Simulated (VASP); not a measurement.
# Cs3CdBrF4: single point with PBE

The system is Cs3CdBrF4.

```
CELL_PARAMETERS angstrom
-4.82907 4.82907 7.98558
4.82907 -4.82907 7.98558
4.82907 4.82907 -7.98558
ATOMIC_POSITIONS crystal
Cs 0.14544 0.64544 0.79087
Cs 0.85456 0.35456 0.20913
Cs 0.64544 0.85456 0.50000
Cs 0.35456 0.14544 0.50000
Cs 0.75000 0.75000 0.00000
Cs 0.25000 0.25000 0.00000
Cd 0.25000 0.75000 0.50000
Cd 0.75000 0.25000 0.50000
F 0.76539 0.26539 0.72307
F 0.54232 0.04232 0.27693
F 0.26539 0.54232 0.50000
F 0.04232 0.76539 0.50000
F 0.23461 0.73461 0.27693
F 0.45768 0.95768 0.72307
F 0.73461 0.45768 0.50000
F 0.95768 0.23461 0.50000
Br 0.00000 0.00000 0.00000
Br 0.50000 0.50000 0.00000
```

- Program: VASP 6.6.1
- Task: single point
- Functional: PBE
- Potentials or basis: VASP PAW PBE potentials, release 64 (Cs_sv, Cd, F, Br)
- Cutoff: 520 eV
- k mesh: 3 × 3 × 3
- Occupations: fermi-dirac, width 0.02 eV
- Spin: no spin polarisation

```
Pressure               : -1.6 GPa
Largest force          : 0.107 eV/Å
Band gap on the k mesh : 3.39 eV
```

Forces in eV/Å, atoms in the order of the input:
```
Cs   0.001  0.001  0.000
Cs  -0.001 -0.001  0.000
Cs  -0.001  0.001  0.000
Cs   0.001 -0.001  0.000
Cs   0.000  0.000  0.000
Cs   0.000  0.000  0.000
Cd   0.000  0.000  0.000
Cd   0.000  0.000  0.000
F    0.057  0.057 -0.070
F   -0.057 -0.057 -0.070
F   -0.057  0.057 -0.070
F    0.057 -0.057 -0.070
F   -0.057 -0.057  0.070
F    0.057  0.057  0.070
F    0.057 -0.057  0.070
F   -0.057  0.057  0.070
Br   0.000  0.000  0.000
Br   0.000  0.000  0.000
```

Stress tensor (GPa, compression positive):
```
-1.15  0.00  0.00
 0.00 -1.15  0.00
 0.00  0.00 -2.46
```

Levels at points of the mesh, in eV from the valence-band top:
| k point | band 72 | band 73 | band 74 | band 75 | band 76 | band 77 |
| --- | --- | --- | --- | --- | --- | --- |
| (0.00, 0.00, 0.00) | -0.05 | 0.00 | 0.00 | 3.39 | 4.47 | 5.65 |

Run time: 11 min on 1 thread of Intel(R) Xeon(R) Platinum 8488C (Sapphire Rapids), with other jobs on the host, peak memory 1.1 GiB.

Caveat: spin-orbit coupling is left out, which moves the levels of the heavy elements. A k mesh can miss the band edges.
